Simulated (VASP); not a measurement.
# TaS2 (r_r1.b) in VASP: single point with PBEsol+D4

Aim: the single point of TaS2 (r_r1.b) with PBEsol+D4.

Program: VASP 6.6.1. These are calculated values, not measurements. Logs are shortened: lines on timing, memory, paths and dates and some standing lists are left out, and cuts for length are marked.

### Step 1. The cell of the first run

The cell holds a slab with vacuum, 3 atoms: a = 3.268 Å, b = 3.268 Å, c = 24.680 Å, α = 90.00°, β = 90.00°, γ = 120.00°.

### Step 2. Single point, PBEsol+D4

The input, INCAR:

```
SYSTEM = TaS2
PREC = Accurate ; ENCUT = 400
EDIFF = 1E-6 ; ISMEAR = 0
SIGMA = 0.04 ; LREAL = .False.
LASPH = .True. ; NELM = 120
ALGO = Normal ; ISIF = 2
LWAVE = .False. ; LCHARG = .False.
LDIPOL = .True. ; IDIPOL = 3
DIPOL = 0.5 0.5 0.625 ; GGA = PS
IVDW = 13 ; NBANDS = 18
GGA_COMPAT = .False. ; NELMDL = -8
```

The input, KPOINTS:

```
regular mesh
0
Gamma
  12 12 1
  0 0 0
```

The input, POSCAR:

```
TaS2
1.0
    3.2677705840      0.0000000000      0.0000000000
   -1.6338852920      2.8299723394      0.0000000000
    0.0000000000      0.0000000000     24.6800000000
S Ta
2 1
Direct
    0.3333333333      0.6666666667      0.5614776790
    0.3333333333      0.6666666667      0.6883709522
    0.0000000000      0.0000000000      0.6247871113
```

Potentials or basis: VASP PAW PBE potentials, release 64 (S, Ta_pv).

Launch:

```
$ cat potpaw_PBE.64/S/POTCAR potpaw_PBE.64/Ta_pv/POTCAR > POTCAR
$ mpirun -np 1 vasp_std > vasp.out
```

OUTCAR:

```text
SYSTEM = TaS2
   PREC = Accurate
   ENCUT = 400
   EDIFF = 1E-6
   ISMEAR = 0
   LREAL = .False.
   LASPH = .True.
   NELM = 120
   ISIF = 2
   GGA = PS
   IVDW = 13
   NELMDL = -8

 ion  position               nearest neighbor table
   1  0.333  0.667  0.561-   3 2.45   3 2.45   3 2.45
   2  0.333  0.667  0.688-   3 2.45   3 2.45   3 2.45
   3  0.000  0.000  0.625-   1 2.45   1 2.45   1 2.45   2 2.45   2 2.45   2 2.45

  LATTYP: Found a hexagonal cell.
 ALAT       =     3.2677705840
 C/A-ratio  =     7.5525497784

  Lattice vectors:

 A1 = (   3.2677705840,   0.0000000000,   0.0000000000)
 A2 = (  -1.6338852920,   2.8299723394,   0.0000000000)
 A3 = (   0.0000000000,   0.0000000000,  24.6800000000)

Analysis of symmetry for initial positions (statically):
=====================================================================
 Subroutine PRICEL returns:
 Original cell was already a primitive cell.

 Routine SETGRP: Setting up the symmetry group for a
 hexagonal supercell.

 Subroutine GETGRP returns: Found  6 space group operations
 (whereof  6 operations were pure point group operations)
 out of a pool of 24 trial point group operations.

The static configuration has the point symmetry C_3v.

Analysis of symmetry for dynamics (positions and initial velocities):
=====================================================================
 Subroutine PRICEL returns:
 Original cell was already a primitive cell.

 Routine SETGRP: Setting up the symmetry group for a
 hexagonal supercell.

 Subroutine GETGRP returns: Found  6 space group operations
 (whereof  6 operations were pure point group operations)
 out of a pool of 24 trial point group operations.

The dynamic configuration has the point symmetry C_3v.

 Subroutine INISYM returns: Found  6 space group operations
 (whereof  6 operations are pure point group operations),
 and found     1 'primitive' translations

----------------------------------------------------------------------------------------

                                     Primitive cell

  volume of cell :     228.2332

  direct lattice vectors                    reciprocal lattice vectors
     3.267770584  0.000000000  0.000000000     0.306019035  0.176680172  0.000000000
[... 85 lines left out ...]
   NSW    =      0    number of steps for IOM
   IBRION =     -1    ionic relax: 0-MD 1-quasi-New 2-CG
   NFREE  =      0    steps in history (QN), initial steepest desc. (CG)
   ISIF   =      2    stress and relaxation
   ISYM   =      2    0-nonsym 1-usesym 2-fastsym
   POTIM  = 0.5000    time-step for ionic-motion
   TEBEG  =    0.0;   TEEND  =   0.0 temperature during run
   PSTRESS=    0.0 pullay stress
   NELECT =      23.0000    total number of electrons
   NUPDOWN=      -1.0000    fix difference up-down
   EMIN   =  10.00;   EMAX   =-10.00  energy-range for DOS
   EFERMI =   0.00;   METHOD = LEGACY
   ISMEAR =     0;   SIGMA  =   0.04  broadening in eV -4-tet -1-fermi 0-gaus
   EFERMI_NEDOS =   21; number of points for ismear=-14 and -15
   IALGO  =     38    algorithm
   IMIX   =      4    mixing-type and parameters
     AMIX     =   0.40;   BMIX     =  1.00
     AMIX_MAG =   1.60;   BMIX_MAG =  1.00
  volume/ion in A,a.u.               =      76.08       513.40
  Fermi-wavevector in a.u.,A,eV,Ry     =   0.761830  1.439649  7.896607  0.580384
  Thomas-Fermi vector in A             =   1.861156
   LORBIT       =      0    0 simple, 1 ext, 2 COOP (PROOUT), +10 PAW based schemes
   GGA     = PS    functional components
   LHFCALC =     F    Hartree Fock is set to
   AEXX    =    0.0000 exact exchange contribution
   IVDW    =    13    specifies the selected vdW correction
   LEPSILON=     F    determine dielectric tensor
   LRPA    =     F    only Hartree local field effects (RPA)
 non-spin polarized calculation
 Gauss-broadening in eV      SIGMA  =   0.04
  energy-cutoff  :      400.00
  volume of cell :      228.23
 maximum number of plane-waves:      4197
 NGX is ok and might be reduce to    24
   NGX = 11   NGY = 11   NGZ = 81

 dipolmoment           0.000000      0.000000     -0.000001 electrons x Angstroem

 number of electron      23.0000001 magnetization

 dipolmoment           0.000000      0.000000      0.000826 electrons x Angstroem

 Free energy of the ion-electron system (eV)
  ---------------------------------------------------
  ext. energy  EPLUGINS =         0.00000000
  ---------------------------------------------------
  free energy    TOTEN  =       -24.58737880 eV

  energy without entropy =      -24.58605494  energy(sigma->0) =      -24.58671687

 E-fermi :  -3.2894     XC(G=0):  -3.0415

 val. band max:       -3.2953213620   @ k =   0.2500   0.0000   0.0000
 cond. band min:      -3.1924872851   @ k =   0.3333   0.1667   0.0000
 fundamental gap:      0.1028340769
 Fermi energy:        -3.2893699592

 k-point     1 :       0.0000    0.0000    0.0000
  band No.  band energies     occupation
      1     -37.5978      2.00000
      2     -37.4370      2.00000
      3     -37.4370      2.00000
      4     -17.4243      2.00000
      5     -15.7931      2.00000
      6      -9.0263      2.00000
[... 376 lines left out ...]
      5     -15.0915      2.00000
      6      -8.3912      2.00000
[... 10 lines left out ...]
     17       3.8854      0.00000
     18       4.2020      0.00000

------------------------ aborting loop because EDIFF is reached ----------------------------------------

 vacuum level on the upper side and lower side of the slab       (xc-potential included)         0.000        -0.015

  DFT-D4 for vdW energy calculation

  Edisp (eV):   -0.37372

  FORCE on cell =-STRESS in cart. coord.  units (eV):
  Direction    XX          YY          ZZ          XY          YZ          ZX
  --------------------------------------------------------------------------------------
  -------------------------------------------------------------------------------------
  Total       0.55272     0.55272    -0.00625     0.00000     0.00000     0.00000
  in kB       3.88003     3.88003    -0.04390     0.00000     0.00000     0.00000
  external pressure =        2.57 kB  Pullay stress =        0.00 kB

 VOLUME and BASIS-vectors are now :
 -----------------------------------------------------------------------------
  energy-cutoff  :      400.00
  volume of cell :      228.23
      direct lattice vectors                 reciprocal lattice vectors
     3.267770584  0.000000000  0.000000000     0.306019035  0.176680172  0.000000000
    -1.633885292  2.829972339  0.000000000     0.000000000  0.353360344  0.000000000
     0.000000000  0.000000000 24.680000000     0.000000000  0.000000000  0.040518639

 POSITION                                       TOTAL-FORCE (eV/Angst)
 -----------------------------------------------------------------------------------
     -0.00000      1.88665     13.85727         0.000000      0.000000     -0.046388
     -0.00000      1.88665     16.98900         0.000000      0.000000     -0.036938
      0.00000      0.00000     15.41975        -0.000000     -0.000000      0.083326
 -----------------------------------------------------------------------------------
    total drift:                                0.000000     -0.000000     -0.000159

  FREE ENERGIE OF THE ION-ELECTRON SYSTEM (eV)
  ---------------------------------------------------
  free  energy   TOTEN  =       -24.9610945525 eV

  energy  without entropy=      -24.9597706909  energy(sigma->0) =      -24.96043262

 vacuum level on the upper side and lower side of the slab         2.657         2.640
```

stdout:

```text
POSCAR found type information on POSCAR S Ta
 POSCAR found :  2 types and       3 ions
 scaLAPACK will be used
 -----------------------------------------------------------------------------
|                                                                             |
|                                                                             |
|     You enforced a specific xc type in the INCAR file but a different       |
|     I HOPE YOU KNOW WHAT YOU ARE DOING!                                     |
|                                                                             |
 -----------------------------------------------------------------------------

 LDA part: xc-table for (Slater+PW92), standard interpolation
 POSCAR, INCAR and KPOINTS ok, starting setup
 FFT: planning ... GRIDC
 FFT: planning ... GRID_SOFT
 FFT: planning ... GRID
 WAVECAR not read
 entering main loop
```

It took 2.4 min on 1 thread of AMD EPYC 7R13, shared host; peak memory 0.27 GiB.

Results:

- Free energy: -24.9611 eV
- Largest force: 0.083 eV/Å
- Dispersion energy per atom: -0.125 eV

Forces on the atoms (eV/Å):
```
S    0.000  0.000 -0.046
S    0.000  0.000 -0.037
Ta   0.000  0.000  0.083
```

Caveat: the PAW data sets were made with another functional, which shifts forces and pressure a little; spin-orbit coupling is left out, which moves the levels of the heavy elements.
